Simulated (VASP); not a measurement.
# Be2H3 (P-3m1) in VASP: notebook

Be2H3 is run at these levels: PBE; tasks: single point.

Program: VASP 6.6.1. These are calculated values, not measurements. Logs are shortened: lines on timing, memory, paths and dates and some standing lists are left out, and cuts for length are marked.

## Step 1: The cell of the first run

It takes space group P-3m1 (No. 164, trigonal). Conventional cell: a = 3.129 Å, b = 3.129 Å, c = 3.779 Å, α = 90.00°, β = 90.00°, γ = 120.00°. Within 2.4 Å of Be (site symmetry 3m) lie 8 H at 1.84 to 2.02 Å and 3 Be at 2.09 Å. H (site symmetry -3m) has 6 Be at 1.88 Å and 6 H at 2.30 Å within 2.5 Å. H (site symmetry 3m) has 5 Be at 1.84 to 2.02 Å and 6 H at 2.04 to 2.30 Å within 2.4 Å.

## Step 2: Single point, PBE

INCAR

```
PREC = Accurate
ENCUT = 600
EDIFF = 1E-6
ISMEAR = 0
SIGMA = 0.1
LREAL = False
LASPH = True
NELM = 120
ALGO = Normal
ISIF = 2
LWAVE = False
LCHARG = True
GGA = PE
LELF = True
LVHAR = True
NBANDS = 12
GGA_COMPAT = False
```

KPOINTS

```
Automatic mesh
0
Gamma
  6 6 6
```

POSCAR

```
Be2H3
1.0
    3.1294576333      0.0000000000      0.0000000000
   -1.5647288166      2.7101898105      0.0000000000
    0.0000000000      0.0000000000      3.7785314932
Be H
2 3
Direct
    0.3333333333      0.6666666667      0.1380000000
    0.6666666667      0.3333333333      0.8620000000
    0.0000000000      0.0000000000      0.0000000000
    0.3333333333      0.6666666667      0.6250000000
    0.6666666667      0.3333333333      0.3750000000
```

Potentials or basis: VASP PAW PBE potentials, release 64 (Be, H).

Started as:

```sh
cat potpaw_PBE.64/Be/POTCAR potpaw_PBE.64/H/POTCAR > POTCAR
mpirun -np 1 vasp_std > vasp.out
```

OUTCAR:

```text
PREC = Accurate
   ENCUT = 600
   EDIFF = 1E-6
   ISMEAR = 0
   LREAL = False
   LASPH = True
   NELM = 120
   ISIF = 2
   GGA = PE

 ion  position               nearest neighbor table
   1  0.333  0.667  0.138-   2 2.09   2 2.09   2 2.09
   2  0.667  0.333  0.862-   1 2.09   1 2.09   1 2.09
   3  0.000  0.000  0.000-
   4  0.333  0.667  0.625-
   5  0.667  0.333  0.375-

  LATTYP: Found a hexagonal cell.
 ALAT       =     3.1294576333
 C/A-ratio  =     1.2074077799

  Lattice vectors:

 A1 = (   3.1294576333,   0.0000000000,   0.0000000000)
 A2 = (  -1.5647288166,   2.7101898105,   0.0000000000)
 A3 = (   0.0000000000,   0.0000000000,   3.7785314932)

Analysis of symmetry for initial positions (statically):
=====================================================================
 Subroutine PRICEL returns:
 Original cell was already a primitive cell.

 Routine SETGRP: Setting up the symmetry group for a
 hexagonal supercell.

 Subroutine GETGRP returns: Found 12 space group operations
 (whereof 12 operations were pure point group operations)
 out of a pool of 24 trial point group operations.

The static configuration has the point symmetry D_3d.

Analysis of symmetry for dynamics (positions and initial velocities):
=====================================================================
 Subroutine PRICEL returns:
 Original cell was already a primitive cell.

 Routine SETGRP: Setting up the symmetry group for a
 hexagonal supercell.

 Subroutine GETGRP returns: Found 12 space group operations
 (whereof 12 operations were pure point group operations)
 out of a pool of 24 trial point group operations.

The dynamic configuration has the point symmetry D_3d.

 Subroutine INISYM returns: Found 12 space group operations
 (whereof 12 operations are pure point group operations),
 and found     1 'primitive' translations

----------------------------------------------------------------------------------------

                                     Primitive cell

  volume of cell :      32.0473

  direct lattice vectors                    reciprocal lattice vectors
     3.129457633  0.000000000  0.000000000     0.319544189  0.184488923  0.000000000
    -1.564728817  2.710189811  0.000000000     0.000000000  0.368977847  0.000000000
     0.000000000  0.000000000  3.778531493     0.000000000  0.000000000  0.264653081

  length of vectors
     3.129457633  3.129457633  3.778531493     0.368977847  0.368977847  0.264653081

  position of ions in fractional coordinates (direct lattice)
     0.333333333  0.666666667  0.138000000
     0.666666667  0.333333333  0.862000000
     0.000000000  0.000000000  0.000000000
     0.333333333  0.666666667  0.625000000
     0.666666667  0.333333333  0.375000000

  ion indices of the primitive-cell ions
   primitive index   ion index
                 1           1
                 2           2
                 3           3
                 4           4
                 5           5

----------------------------------------------------------------------------------------

 KPOINTS: Automatic mesh

Automatic generation of k-mesh.
 Grid dimensions read from file:
 generate k-points for:    6    6    6

 Generating k-lattice:

  Cartesian coordinates                     Fractional coordinates (reciprocal lattice)
     0.053257365  0.030748154  0.000000000     0.166666667  0.000000000  0.000000000
     0.000000000  0.061496308  0.000000000     0.000000000  0.166666667  0.000000000
     0.000000000  0.000000000  0.044108847     0.000000000  0.000000000  0.166666667

  Length of vectors
     0.061496308  0.061496308  0.044108847

  Shift w.r.t. Gamma in fractional coordinates (k-lattice)
     0.000000000  0.000000000  0.000000000

 Subroutine IBZKPT returns following result:
 ===========================================

 Found     34 irreducible k-points:

 Following reciprocal coordinates:
            Coordinates               Weight
  0.000000  0.000000  0.000000      1.000000
  0.166667  0.000000  0.000000      6.000000
  0.333333  0.000000  0.000000      6.000000
  0.500000 -0.000000  0.000000      3.000000
  0.166667  0.166667  0.000000      6.000000
  0.333333  0.166667  0.000000     12.000000
[... 16 lines left out ...]
  0.500000 -0.000000  0.333333      6.000000
  0.166667  0.166667  0.333333     12.000000
 [... further k-points ...]
   k-points           NKPTS =     34   k-points in BZ     NKDIM =     34   number of bands    NBANDS=     12
   number of dos      NEDOS =    301   number of ions     NIONS =      5
   total plane-waves  NPLWV =  23520
   dimension x,y,z NGX =    28 NGY =   28 NGZ =   30
   dimension x,y,z NGXF=    56 NGYF=   56 NGZF=   60
   ions per type =               2   3
   NGX,Y,Z   is equivalent  to a cutoff of  14.87, 14.87, 13.20 a.u.
   NGXF,Y,Z  is equivalent  to a cutoff of  29.75, 29.75, 26.40 a.u.
 SYSTEM =  unknown system
   PREC   = accura    normal or accurate (medium, high low for compatibility)
   ISTART =      0    job   : 0-new  1-cont  2-samecut
   ICHARG =      2    charge: 1-file 2-atom 10-const
   ISPIN  =      1    spin polarized calculation?
   LNONCOLLINEAR =      F non collinear calculations
   LSORBIT =      F    spin-orbit coupling
   LASPH  =      T    aspherical Exc in radial PAW
   ENCUT  =  600.0 eV  44.10 Ry    6.64 a.u.   6.25  6.25  7.55*2*pi/ulx,y,z
   NELM   =    120;   NELMIN=  2; NELMDL= -5     # of ELM steps
   EDIFF  = 0.1E-05   stopping-criterion for ELM
   LREAL  =      F    real-space projection
   EDIFFG = 0.1E-04   stopping-criterion for IOM
   NSW    =      0    number of steps for IOM
   IBRION =     -1    ionic relax: 0-MD 1-quasi-New 2-CG
   NFREE  =      0    steps in history (QN), initial steepest desc. (CG)
   ISIF   =      2    stress and relaxation
   ISYM   =      2    0-nonsym 1-usesym 2-fastsym
   POTIM  = 0.5000    time-step for ionic-motion
   TEBEG  =    0.0;   TEEND  =   0.0 temperature during run
   PSTRESS=    0.0 pullay stress
   NELECT =       7.0000    total number of electrons
   NUPDOWN=      -1.0000    fix difference up-down
   EMIN   =  10.00;   EMAX   =-10.00  energy-range for DOS
   EFERMI =   0.00;   METHOD = LEGACY
   ISMEAR =     0;   SIGMA  =   0.10  broadening in eV -4-tet -1-fermi 0-gaus
   EFERMI_NEDOS =   21; number of points for ismear=-14 and -15
   IALGO  =     38    algorithm
   IMIX   =      4    mixing-type and parameters
     AMIX     =   0.40;   BMIX     =  1.00
     AMIX_MAG =   1.60;   BMIX_MAG =  1.00
  volume/ion in A,a.u.               =       6.41        43.25
  Fermi-wavevector in a.u.,A,eV,Ry     =   0.985924  1.863127 13.225498  0.972047
  Thomas-Fermi vector in A             =   2.117267
   LORBIT       =      0    0 simple, 1 ext, 2 COOP (PROOUT), +10 PAW based schemes
   GGA     = PE    functional components
   LHFCALC =     F    Hartree Fock is set to
   AEXX    =    0.0000 exact exchange contribution
   IVDW    =     0    specifies the selected vdW correction
   LEPSILON=     F    determine dielectric tensor
   LRPA    =     F    only Hartree local field effects (RPA)
 non-spin polarized calculation
 Gauss-broadening in eV      SIGMA  =   0.10
  energy-cutoff  :      600.00
  volume of cell :       32.05
 maximum number of plane-waves:      1095
 NGX is ok and might be reduce to    28

 number of electron       6.9999999 magnetization

 Free energy of the ion-electron system (eV)
  ---------------------------------------------------
  ext. energy  EPLUGINS =         0.00000000
  ---------------------------------------------------
  free energy    TOTEN  =       -13.88700988 eV

  energy without entropy =      -13.87917379  energy(sigma->0) =      -13.88309184

 E-fermi :   3.8039     XC(G=0):  -9.6364

 val. band max:        3.7622108178   @ k =   0.3333   0.0000   0.5000
 cond. band min:       3.8464128108   @ k =   0.3333   0.1667   0.3333
 fundamental gap:      0.0842019930
 Fermi energy:         3.8039481507

 k-point     1 :       0.0000    0.0000    0.0000
  band No.  band energies     occupation
      1      -8.1454      2.00000
      2      -0.3209      2.00000
      3       1.4326      2.00000
      4       7.7461      0.00000
      5       7.7461      0.00000
      6       9.1417      0.00000
      7       9.5796      0.00000
      8      11.0497      0.00000
      9      11.0497      0.00000
     10      18.5011      0.00000
     11      18.8347      0.00000
     12      19.6907      0.00000

 k-point     2 :       0.1667    0.0000    0.0000
  band No.  band energies     occupation
      1      -7.6900      2.00000
      2      -0.1036      2.00000
      3       1.3486      2.00000
      4       5.3556      0.00000
      5       6.3878      0.00000
      6       7.9075      0.00000
      7       9.9461      0.00000
      8      12.9622      0.00000
      9      13.0712      0.00000
     10      16.3198      0.00000
     11      17.7161      0.00000
     12      19.0775      0.00000

 k-point     3 :       0.3333    0.0000    0.0000
  band No.  band energies     occupation
      1      -6.3375      2.00000
      2      -1.3026      2.00000
      3       1.4831      2.00000
      4       4.5472      0.00000
      5       4.9705      0.00000
      6       6.3808      0.00000
      7       9.8498      0.00000
      8      11.5167      0.00000
      9      14.3505      0.00000
     10      14.5615      0.00000
     11      16.3038      0.00000
     12      18.8613      0.00000
[... 286 lines left out ...]
 k-point    23 :       0.5000   -0.0000    0.3333
  band No.  band energies     occupation
      1      -4.0990      2.00000
      2      -2.9040      2.00000
      3      -0.3986      2.00000
      4       2.6654      2.00000
      5       4.9846      0.00000
      6       7.7255      0.00000
      7      10.5992      0.00000
      8      11.5658      0.00000
      9      12.1453      0.00000
     10      14.3806      0.00000
     11      18.6494      0.00000
     12      21.5249      0.00000

 k-point    24 :       0.1667    0.1667    0.3333
  band No.  band energies     occupation
      1      -5.9594      2.00000
      2      -3.0552      2.00000
      3       1.9371      2.00000
      4       4.0015      0.00520
      5       6.0013      0.00000
      6       9.0686      0.00000
      7       9.5732      0.00000
      8      11.0961      0.00000
      9      13.7013      0.00000
     10      15.6020      0.00000
     11      17.3305      0.00000
     12      19.3872      0.00000

 [... further k-points ...]

------------------------ aborting loop because EDIFF is reached ----------------------------------------

  FORCE on cell =-STRESS in cart. coord.  units (eV):
  Direction    XX          YY          ZZ          XY          YZ          ZX
  --------------------------------------------------------------------------------------
  -------------------------------------------------------------------------------------
  Total        0.1829616      0.1829616     -1.8986570      0.0000000      0.0000000      0.0000000
  in kB        9.1470027      9.1470027    -94.9216458      0.0000000      0.0000000      0.0000000
  external PRESSURE =     -25.5425468 kB  Pullay stress =       0.0000000 kB

 VOLUME and BASIS-vectors are now :
 -----------------------------------------------------------------------------
  energy-cutoff  :      600.00
  volume of cell :       32.05
      direct lattice vectors                 reciprocal lattice vectors
     3.129457633  0.000000000  0.000000000     0.319544189  0.184488923  0.000000000
    -1.564728817  2.710189811  0.000000000     0.000000000  0.368977847  0.000000000
     0.000000000  0.000000000  3.778531493     0.000000000  0.000000000  0.264653081

 POSITION                                       TOTAL-FORCE (eV/Angst)
 -----------------------------------------------------------------------------------
     -0.00000      1.80679      0.52144         0.000000      0.000000      1.543234
      1.56473      0.90340      3.25709        -0.000000      0.000000     -1.543234
      0.00000      0.00000      0.00000         0.000000      0.000000      0.000000
     -0.00000      1.80679      2.36158        -0.000000      0.000000      0.339143
      1.56473      0.90340      1.41695         0.000000     -0.000000     -0.339143
 -----------------------------------------------------------------------------------
    total drift:                               -0.000000     -0.000000      0.000000

  FREE ENERGIE OF THE ION-ELECTRON SYSTEM (eV)
  ---------------------------------------------------
  free  energy   TOTEN  =       -13.8870098814 eV

  energy  without entropy=      -13.8791737900  energy(sigma->0) =      -13.88309184
```

Wall time 13 s (1 thread of Intel Xeon 8481C, shared host); peak memory 0.16 GiB.

Results:

```
Free energy            : -13.8870 eV
Pressure               : -2.6 GPa
Largest force          : 1.543 eV/Å
Band gap on the k mesh : zero (an odd number of electrons rules out a gap without spin polarisation)
```

Forces on the atoms (eV/Å):
```
Be   0.000  0.000  1.543
Be   0.000  0.000 -1.543
H    0.000  0.000  0.000
H    0.000  0.000  0.339
H    0.000  0.000 -0.339
```

Caveat: the k points lie up to 0.39 Å⁻¹ apart, too coarse for converged energies and pressures of a metal; an odd number of electrons without spin polarisation forces a metal; a magnetic or distorted state may lie lower.

## Step 3: Single point, PBE

This run uses another cell than the first one, of 6.09 Å³/atom.

INCAR

```
SYSTEM = Be2H3
PREC = Accurate
ENCUT = 600
EDIFF = 1E-6
ISMEAR = 0
SIGMA = 0.1
LREAL = .False.
LASPH = .True.
NELM = 120
ALGO = Normal
ISIF = 2
LWAVE = .False.
LCHARG = .True.
GGA = PE
LELF = .True.
LVHAR = .True.
NBANDS = 12
GGA_COMPAT = .False.
```

KPOINTS

```
regular mesh
0
Gamma
  12 12 4
  0 0 0
```

POSCAR

```
Be2H3
1.0
    2.4709289904      0.0000000000      0.0000000000
   -1.2354644952      2.1398872766      0.0000000000
    0.0000000000      0.0000000000      5.7626020974
Be H
2 3
Direct
    0.3333333333      0.6666666667      0.1906986741
    0.6666666667      0.3333333333      0.8093013259
    0.0000000000      0.0000000000      0.0000000000
    0.3333333333      0.6666666667      0.6858057663
    0.6666666667      0.3333333333      0.3141942337
```

Potentials or basis: VASP PAW PBE potentials, release 64 (Be, H).

Started as:

```sh
cat potpaw_PBE.64/Be/POTCAR potpaw_PBE.64/H/POTCAR > POTCAR
mpirun -np 1 vasp_std > vasp.out
```

Run time: 13 s. Hardware: 1 thread of Intel Xeon (Emerald Rapids), shared host; peak memory 0.16 GiB.

It converged, with:

- Free energy: -15.6932 eV
- Pressure: 0.2 GPa
- Largest force: 0.013 eV/Å
- Band gap on the k mesh: zero (an odd number of electrons rules out a gap without spin polarisation)

Forces on the atoms (eV/Å):
```
Be   0.000  0.000 -0.010
Be   0.000  0.000  0.010
H    0.000  0.000  0.000
H    0.000  0.000 -0.013
H    0.000  0.000  0.013
```

Stress tensor (GPa, compression positive):
```
0.21 0.00 0.00
0.00 0.21 0.00
0.00 0.00 0.11
```

Levels at points of the mesh, in eV from the Fermi level:
| k point | band 1 | band 2 | band 3 | band 4 | band 5 | band 6 | band 7 |
| --- | --- | --- | --- | --- | --- | --- | --- |
| (0.00, 0.00, 0.00) | -13.74 | -9.99 | -8.95 | 3.25 | 5.80 | 11.83 | 11.83 |
| (0.50, 0.00, 0.00) | -8.69 | -7.35 | -4.16 | -0.80 | -0.52 | 1.28 | 6.53 |
| (0.00, 0.00, 0.50) | -13.47 | -11.39 | -7.08 | 0.07 | 10.99 | 11.91 | 11.91 |
| (0.50, 0.00, 0.50) | -8.70 | -7.13 | -4.89 | -1.32 | 0.92 | 2.45 | 6.33 |

Caveat: an odd number of electrons without spin polarisation forces a metal; a magnetic or distorted state may lie lower.

The gap in the log of VASP goes by the Fermi energy; the results here count the filled bands.